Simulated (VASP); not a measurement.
# Ge (Im-3m) in VASP: further runs

Ge is run at these levels: PBEsol; tasks: single point, relaxation of cell and atoms.

Program: VASP 6.6.1. These are calculated values, not measurements. Logs are shortened: lines on timing, memory, paths and dates and some standing lists are left out, and cuts for length are marked.

### 1 The cell of the first run

It takes space group Im-3m (No. 229, cubic). The conventional cell has a = 2.803 Å, b = 2.803 Å, c = 2.803 Å, α = 90.00°, β = 90.00°, γ = 90.00°. Within 3.2 Å of Ge (site symmetry m-3m) lie 14 Ge at 2.43 to 2.80 Å.

This isn't the form of Ge at room conditions, which is diamond.

### 2 Single point, PBEsol

File INCAR:

```
SYSTEM = Ge
PREC = Accurate ; ENCUT = 520
EDIFF = 1E-6 ; ISMEAR = -1
SIGMA = 0.08 ; LREAL = .False.
LASPH = .True. ; NELM = 100
ALGO = Normal ; ISIF = 2
LWAVE = .False. ; LCHARG = .False.
GGA = PS ; NBANDS = 13
```

File KPOINTS:

```
regular mesh
0
Gamma
  19 19 19
  0 0 0
```

File POSCAR:

```
Ge
1.0
   -1.4012750207      1.4012750207      1.4012750207
    1.4012750207     -1.4012750207      1.4012750207
    1.4012750207      1.4012750207     -1.4012750207
Ge
1
Direct
    0.0000000000      0.0000000000      0.0000000000
```

Potentials or basis: VASP PAW PBE potentials, release 64 (Ge_d).

Command:

```bash
$ cat potpaw_PBE.64/Ge_d/POTCAR > POTCAR
$ mpirun -np 1 vasp_std > vasp.out
```

OUTCAR:

```text
SYSTEM = Ge
   PREC = Accurate
   ENCUT = 520
   EDIFF = 1E-6
   ISMEAR = -1
   LREAL = .False.
   LASPH = .True.
   NELM = 100
   ISIF = 2
   GGA = PS

 ion  position               nearest neighbor table
   1  0.000  0.000  0.000-

  LATTYP: Found a body centered cubic cell.
 ALAT       =     2.8025500414

  Lattice vectors:

 A1 = (  -1.4012750207,   1.4012750207,   1.4012750207)
 A2 = (   1.4012750207,  -1.4012750207,   1.4012750207)
 A3 = (   1.4012750207,   1.4012750207,  -1.4012750207)

Analysis of symmetry for initial positions (statically):
=====================================================================
 Subroutine PRICEL returns:
 Original cell was already a primitive cell.

 Routine SETGRP: Setting up the symmetry group for a
 body centered cubic supercell.

 Subroutine GETGRP returns: Found 48 space group operations
 (whereof 48 operations were pure point group operations)
 out of a pool of 48 trial point group operations.

The static configuration has the point symmetry O_h .

Analysis of symmetry for dynamics (positions and initial velocities):
=====================================================================
 Subroutine PRICEL returns:
 Original cell was already a primitive cell.

 Routine SETGRP: Setting up the symmetry group for a
 body centered cubic supercell.

 Subroutine GETGRP returns: Found 48 space group operations
 (whereof 48 operations were pure point group operations)
 out of a pool of 48 trial point group operations.

The dynamic configuration has the point symmetry O_h .

 Subroutine INISYM returns: Found 48 space group operations
 (whereof 48 operations are pure point group operations),
 and found     1 'primitive' translations

----------------------------------------------------------------------------------------

                                     Primitive cell

  volume of cell :      11.0060

  direct lattice vectors                    reciprocal lattice vectors
    -1.401275021  1.401275021  1.401275021     0.000000000  0.356817893  0.356817893
     1.401275021 -1.401275021  1.401275021     0.356817893  0.000000000  0.356817893
     1.401275021  1.401275021 -1.401275021     0.356817893  0.356817893  0.000000000

  length of vectors
     2.427079531  2.427079531  2.427079531     0.504616703  0.504616703  0.504616703

  position of ions in fractional coordinates (direct lattice)
[... 83 lines left out ...]
   ISIF   =      2    stress and relaxation
   ISYM   =      2    0-nonsym 1-usesym 2-fastsym
   POTIM  = 0.5000    time-step for ionic-motion
   TEBEG  =    0.0;   TEEND  =   0.0 temperature during run
   PSTRESS=    0.0 pullay stress
   NELECT =      14.0000    total number of electrons
   NUPDOWN=      -1.0000    fix difference up-down
   EMIN   =  10.00;   EMAX   =-10.00  energy-range for DOS
   EFERMI =   0.00;   METHOD = LEGACY
   ISMEAR =    -1;   SIGMA  =   0.08  broadening in eV -4-tet -1-fermi 0-gaus
   EFERMI_NEDOS =   21; number of points for ismear=-14 and -15
   IALGO  =     38    algorithm
   IMIX   =      4    mixing-type and parameters
     AMIX     =   0.40;   BMIX     =  1.00
     AMIX_MAG =   1.60;   BMIX_MAG =  1.00
  volume/ion in A,a.u.               =      11.01        74.27
  Fermi-wavevector in a.u.,A,eV,Ry     =   1.773811  3.352018 42.809469  3.146407
  Thomas-Fermi vector in A             =   2.839930
   LORBIT       =      0    0 simple, 1 ext, 2 COOP (PROOUT), +10 PAW based schemes
   GGA     = PS    functional components
   LHFCALC =     F    Hartree Fock is set to
   AEXX    =    0.0000 exact exchange contribution
   IVDW    =     0    specifies the selected vdW correction
   LEPSILON=     F    determine dielectric tensor
   LRPA    =     F    only Hartree local field effects (RPA)
 non-spin polarized calculation
  energy-cutoff  :      520.00
  volume of cell :       11.01
 maximum number of plane-waves:       321
 NGX is ok and might be reduce to    18

 number of electron      14.0000004 magnetization

 Free energy of the ion-electron system (eV)
  ---------------------------------------------------
  ext. energy  EPLUGINS =         0.00000000
  ---------------------------------------------------
  free energy    TOTEN  =        -2.95287481 eV

  energy without entropy =       -2.94503217  energy(sigma->0) =       -2.94895349

 E-fermi :  14.1600     XC(G=0): -14.4582

 val. band max:       14.1390321390   @ k =  -0.4211  -0.4737   0.1579
 cond. band min:      14.1634314849   @ k =  -0.3158   0.3158   0.1053
 fundamental gap:      0.0243993459
 Fermi energy:        14.1600382263

 k-point     1 :       0.0000    0.0000    0.0000
  band No.  band energies     occupation
      1     -11.2834      2.00000
      2     -11.2834      2.00000
      3     -11.2834      2.00000
      4     -10.9134      2.00000
      5     -10.9134      2.00000
      6      -4.9136      2.00000
      7      30.6215      0.00000
      8      30.6215      0.00000
      9      30.6215      0.00000
     10      33.9499      0.00000
     11      33.9499      0.00000
     12      33.9499      0.00000
     13      34.3058      0.00000
[... 354 lines left out ...]
  band No.  band energies     occupation
      1     -11.4064      2.00000
      2     -11.3232      2.00000
      3     -10.9583      2.00000
      4     -10.9234      2.00000
      5     -10.8027      2.00000
      6       0.8967      2.00000
      7      11.3912      2.00000
      8      19.1702      0.00000
      9      22.8643      0.00000
     10      28.6989      0.00000
     11      31.9820      0.00000
     12      36.0995      0.00000
     13      42.8022      0.00000

 [... further k-points ...]

------------------------ aborting loop because EDIFF is reached ----------------------------------------

  FORCE on cell =-STRESS in cart. coord.  units (eV):
  Direction    XX          YY          ZZ          XY          YZ          ZX
  --------------------------------------------------------------------------------------
  -------------------------------------------------------------------------------------
  Total        8.2795599      8.2795599      8.2795599      0.0000000     -0.0000000      0.0000000
  in kB     1205.2793133   1205.2793133   1205.2793133      0.0000000     -0.0000000      0.0000000
  external PRESSURE =    1205.2793133 kB  Pullay stress =       0.0000000 kB

 VOLUME and BASIS-vectors are now :
 -----------------------------------------------------------------------------
  energy-cutoff  :      520.00
  volume of cell :       11.01
      direct lattice vectors                 reciprocal lattice vectors
    -1.401275021  1.401275021  1.401275021     0.000000000  0.356817893  0.356817893
     1.401275021 -1.401275021  1.401275021     0.356817893  0.000000000  0.356817893
     1.401275021  1.401275021 -1.401275021     0.356817893  0.356817893  0.000000000

 POSITION                                       TOTAL-FORCE (eV/Angst)
 -----------------------------------------------------------------------------------
      0.00000      0.00000      0.00000        -0.000000      0.000000      0.000000
 -----------------------------------------------------------------------------------
    total drift:                                0.000000     -0.000000      0.000000

  FREE ENERGIE OF THE ION-ELECTRON SYSTEM (eV)
  ---------------------------------------------------
  free  energy   TOTEN  =        -2.9528748078 eV

  energy  without entropy=       -2.9450321746  energy(sigma->0) =       -2.94895349
```

OSZICAR:

```text
N       E                     dE             d eps       ncg     rms          rms(c)
DAV:   1     0.570760741726E+02    0.57076E+02   -0.65658E+03  6709   0.335E+03
DAV:   2     0.162898556846E-01   -0.57060E+02   -0.53843E+02  6115   0.396E+02
DAV:   3    -0.304344956853E+01   -0.30597E+01   -0.30330E+01  6559   0.583E+01
DAV:   4    -0.306443953960E+01   -0.20990E-01   -0.20988E-01  6535   0.486E+00
DAV:   5    -0.306453873401E+01   -0.99194E-04   -0.99193E-04  6594   0.347E-01    0.320E+00
DAV:   6    -0.299186988054E+01    0.72669E-01   -0.17566E-02  7130   0.347E+00    0.173E+00
DAV:   7    -0.295355577263E+01    0.38314E-01   -0.18162E-02  6965   0.223E+00    0.108E-01
DAV:   8    -0.295286093407E+01    0.69484E-03   -0.10090E-03  7084   0.907E-01    0.727E-02
DAV:   9    -0.295287762376E+01   -0.16690E-04   -0.22400E-05  6554   0.475E-02    0.143E-02
DAV:  10    -0.295287480900E+01    0.28148E-05   -0.81915E-07  5216   0.230E-02    0.397E-04
DAV:  11    -0.295287480776E+01    0.12446E-08   -0.60286E-08  3555   0.298E-03
   1 F= -.29528748E+01 E0= -.29489535E+01  d E =-.784263E-02
```

stdout:

```text
POSCAR found type information on POSCAR Ge
 POSCAR found :  1 types and       1 ions
 scaLAPACK will be used
 -----------------------------------------------------------------------------
|                                                                             |
|                                                                             |
|     You enforced a specific xc type in the INCAR file but a different       |
|     I HOPE YOU KNOW WHAT YOU ARE DOING!                                     |
|                                                                             |
 -----------------------------------------------------------------------------

 LDA part: xc-table for (Slater+PW92), standard interpolation
 POSCAR, INCAR and KPOINTS ok, starting setup
 FFT: planning ... GRIDC
 FFT: planning ... GRID_SOFT
 FFT: planning ... GRID
 WAVECAR not read
 entering main loop
```

It took 21 s on 1 thread of AMD EPYC 7R13 (Zen 3), shared host; peak memory 0.11 GiB.

What came out:

```yaml
Free_energy: -2.9529 eV
Pressure: 120.5 GPa
Band_gap_on_the_k_mesh: zero (bands 7 and 8 overlap by 22.05 eV)
```

Levels at points of the mesh, in eV from the Fermi level:
```tsv
k point	band 4	band 5	band 6	band 7	band 8	band 9	band 10	band 11
(0.00, 0.00, 0.00)	-25.07	-25.07	-19.07	16.46	16.46	16.46	19.79	19.79
```

Caveat: the cell stands under pressure; the PAW data sets were made with another functional, which shifts forces and pressure a little.

### 3 Single point, PBEsol

File INCAR:

```
PREC     = Accurate       # precision mode
ENCUT    = 520            # plane-wave cutoff, eV
EDIFF    = 1E-6           # SCF threshold, eV
ISMEAR   = -1             # smearing method
SIGMA    = 0.08           # smearing width, eV
LREAL    = False          # projectors in reciprocal space
LASPH    = True           # aspherical terms in the spheres
NELM     = 60             # most SCF steps
ALGO     = Normal         # electronic algorithm
ISIF     = 2              # what is computed and relaxed
LWAVE    = False          # write WAVECAR
LCHARG   = False          # write CHGCAR
GGA      = PS             # functional
NBANDS   = 13             # bands
```

File KPOINTS:

```
regular mesh
0
Gamma
  19 19 19
```

File POSCAR:

```
Ge
1.0
   -1.4014344478      1.4014344478      1.4014344478
    1.4014344478     -1.4014344478      1.4014344478
    1.4014344478      1.4014344478     -1.4014344478
Ge
1
Direct
    0.0000000000      0.0000000000      0.0000000000
```

Potentials or basis: VASP PAW PBE potentials, release 64 (Ge_d).

Command:

```bash
$ cat potpaw_PBE.64/Ge_d/POTCAR > POTCAR
$ mpirun -np 1 vasp_std > vasp.out
```

It took 22 s on 1 thread of Intel Xeon 8481C, shared host; peak memory 0.14 GiB.

Results (log left out):

```yaml
Free_energy: -2.9557 eV
Pressure: 120.4 GPa
Band_gap_on_the_k_mesh: zero (bands 7 and 8 overlap by 22.05 eV)
```

Levels at points of the mesh, in eV from the Fermi level:
| k point | band 3 | band 4 | band 5 | band 6 | band 7 | band 8 | band 9 | band 10 | band 11 | band 12 |
| --- | --- | --- | --- | --- | --- | --- | --- | --- | --- | --- |
| (0.00, 0.00, 0.00) | -25.44 | -25.07 | -25.07 | -19.07 | 16.46 | 16.46 | 16.46 | 19.79 | 19.79 | 19.79 |

Caveat: the cell stands under pressure; the PAW data sets were made with another functional, which shifts forces and pressure a little.

### 4 Relaxation of cell and atoms, PBEsol

This run uses another cell than the first one, of 19.00 Å³/atom.

File INCAR:

```
SYSTEM = Ge
PREC = Accurate ; ENCUT = 500
EDIFF = 1E-7 ; ISMEAR = -1
SIGMA = 0.08 ; LREAL = .False.
LASPH = .True. ; NELM = 120
ALGO = Normal ; ISIF = 3
LWAVE = .False. ; LCHARG = .False.
GGA = PS ; IBRION = 2
NSW = 60 ; EDIFFG = -0.005
GGA_COMPAT = .False. ; NELMIN = 4
```

File KPOINTS:

```
Automatic mesh
0
Gamma
  19 19 19
  0 0 0
```

File POSCAR:

```
Ge
1.0
   -1.6809877034      1.6809877034      1.6809877034
    1.6809877034     -1.6809877034      1.6809877034
    1.6809877034      1.6809877034     -1.6809877034
Ge
1
Direct
    0.0000000000      0.0000000000      0.0000000000
```

Command:

```bash
$ cat potpaw_PBE.64/Ge_d/POTCAR > POTCAR
$ mpirun -np 1 vasp_std > vasp.out
```

Wall time 1.7 min (1 thread of AMD EPYC (Zen 3), shared host); peak memory 0.15 GiB.

The run converged. Its results:

```
Free energy                           : -4.6630 eV
Relaxed volume                        : 18.28 Å³/atom
Relaxed cell                          : a = 2.874 Å, b = 2.874 Å, c = 2.874 Å, α = 109.47°, β = 109.47°, γ = 109.47°
Space group after relaxing (to 0.1 Å) : Im-3m (No. 229)
Energy gained by relaxing             : 6.4 meV/atom
Ionic steps                           : 4
Pressure after relaxing               : 0.0 GPa
Band gap on the k mesh                : zero (bands 7 and 8 overlap by 12.57 eV)
```

Step by step:
| step | energy change (eV) | largest force (eV/Å) | pressure (GPa) | volume (Å³) |
| --- | --- | --- | --- | --- |
| 1 | 0.0000 | 0.0000 | -2.71 | 19.00 |
| 2 | -0.0062 | 0.0000 | 0.50 | 18.13 |
| 3 | -0.0064 | 0.0000 | 0.07 | 18.26 |
| 4 | -0.0064 | 0.0000 | -0.01 | 18.28 |

Final structure:
```
Ge
1.0
    -1.65935    1.65935    1.65935
     1.65935   -1.65935    1.65935
     1.65935    1.65935   -1.65935
Ge
1
Direct
  0.00000 0.00000 0.00000
```

Levels at points of the mesh, in eV from the Fermi level:
```
           k point  band 5  band 6  band 7  band 8  band 9  band 10
(0.00, 0.00, 0.00)  -24.57  -13.42    9.50    9.50    9.50    15.23
```

Caveat: the PAW data sets were made with another functional, which shifts forces and pressure a little.

### 5 Relaxation of cell and atoms, PBEsol, target pressure 120 GPa, at which the enthalpy is minimised

File INCAR:

```
SYSTEM = Ge
  ALGO = Normal
  EDIFF = 1E-6
  EDIFFG = -0.005
  ENCUT = 600
  GGA = PS
  IBRION = 2
  ISIF = 3
  ISMEAR = -1
  LASPH = .TRUE.
  LCHARG = .FALSE.
  LREAL = .FALSE.
  LWAVE = .FALSE.
  NELM = 60
  NSW = 60
  PREC = Accurate
  PSTRESS = 1200.0
  SIGMA = 0.08
```

File KPOINTS:

```
k-points
0
G
  19 19 19
  0 0 0
```

File POSCAR:

```
Ge
1.0
   -1.4008204408      1.4008204408      1.4008204408
    1.4008204408     -1.4008204408      1.4008204408
    1.4008204408      1.4008204408     -1.4008204408
Ge
1
Direct
    0.0000000000      0.0000000000      0.0000000000
```

Command:

```bash
$ cat potpaw_PBE.64/Ge_d/POTCAR > POTCAR
$ mpirun -np 1 vasp_std > vasp.out
```

It took 51 s on 1 thread of Intel Xeon 8481C, shared host; peak memory 0.15 GiB.

The run converged. Its results:

| Property | Result |
| --- | --- |
| Free energy | -2.9624 eV |
| Relaxed volume | 11.02 Å³/atom |
| Relaxed cell | a = 2.428 Å, b = 2.428 Å, c = 2.428 Å, α = 109.47°, β = 109.47°, γ = 109.47° |
| Space group after relaxing (to 0.1 Å) | Im-3m (No. 229) |
| Energy change on relaxing (the run minimises the enthalpy) | -17.5 meV/atom |
| Ionic steps | 3 |
| Pressure after relaxing | 120.0 GPa |
| Band gap on the k mesh | zero (bands 7 and 8 overlap by 22.03 eV) |

The path:
```csv
step,energy change (eV),largest force (eV/Å),pressure (GPa),volume (Å³)
1,0.0000,0.0000,121.09,11.00
2,-0.0886,0.0000,115.91,11.12
3,-0.0175,0.0000,120.01,11.02
```

Final structure:
```yaml
crystal:
  lattice:
    - [-1.40181, 1.40181, 1.40181]
    - [1.40181, -1.40181, 1.40181]
    - [1.40181, 1.40181, -1.40181]
  atoms:
    - { symbol: Ge, position: [0.00000, 0.00000, 0.00000] }
```

Levels at points of the mesh, in eV from the Fermi level:
```
           k point  band 5  band 6  band 7  band 8  band 9  band 10
(0.00, 0.00, 0.00)  -25.07  -19.06   16.44   16.44   16.44    19.78
```

Caveat: the cell is relaxed towards a set pressure, so the run minimises the enthalpy, not the energy; the PAW data sets were made with another functional, which shifts forces and pressure a little.

### 6 The runs side by side

```csv
task,cell,cutoff (eV),gap on the mesh (eV),pressure (GPa)
single point,"a = 2.427 Å, angles 109.5°, 1 atom",520,none,120.4
relaxation of cell and atoms,"relaxed from a = 2.912 Å, angles 109.5°, 1 atom",500,none,0.0
relaxation of cell and atoms,"relaxed to 120 GPa from a = 2.426 Å, angles 109.5°, 1 atom",600,none,120.0
```

Alike in all rows: level PBEsol; potentials or basis VASP PAW PBE potentials, release 64 (Ge_d); no spin polarisation; k mesh 19 × 19 × 19; smearing fermi-dirac 0.08 eV.

Caveats: the PAW data sets were made with another functional, which shifts forces and pressure a little; the cell stands under pressure (at least some runs); the cell is relaxed towards a set pressure, so the run minimises the enthalpy, not the energy (at least some runs).

Total energies depend on the potentials used, so only differences within one code and one set of settings carry meaning.

The gap in the log of VASP goes by the Fermi energy; the results here count the filled bands.